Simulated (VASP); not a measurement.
A run of VASP 6.6.1:

File INCAR:

```
SYSTEM = Y
PREC = Accurate
ENCUT = 500
EDIFF = 1E-6
ISMEAR = 1
SIGMA = 0.05
LREAL = .FALSE.
LASPH = .TRUE.
NELM = 200
ALGO = Normal
ISIF = 2
LWAVE = .FALSE.
LCHARG = .FALSE.
MAGMOM = 0 0 0
LORBIT = 11
LSORBIT = .TRUE.
GGA_COMPAT = .FALSE.
LORBMOM = .TRUE.
LMAXMIX = 4
GGA = PS
IVDW = 13
NBANDS = 22
```

The input KPOINTS:

```
regular mesh
0
G
  7 7 7
  0 0 0
```

POSCAR

```
Y
1.0
    0.0000000000      2.6736943750      2.6736943750
    2.6736943750      0.0000000000      2.6736943750
    2.6736943750      2.6736943750      0.0000000000
Y
1
Direct
    0.0000000000      0.0000000000      0.0000000000
```

Potentials or basis: VASP PAW PBE potentials, release 64 (Y_sv).

Run with:

```sh
$ cat potpaw_PBE.64/Y_sv/POTCAR > POTCAR
$ mpirun -np 1 vasp_ncl > vasp.out
```

Hardware: 1 thread of AMD EPYC 7R13 Processor (Zen 3), on a shared host.

Problem. How long does it take, and how much memory?

Solution. Run time: 38 s on 1 thread of AMD EPYC 7R13 Processor (Zen 3), with other jobs on the host, peak memory 0.22 GiB. Counts: scf iterations 13, k points 20.
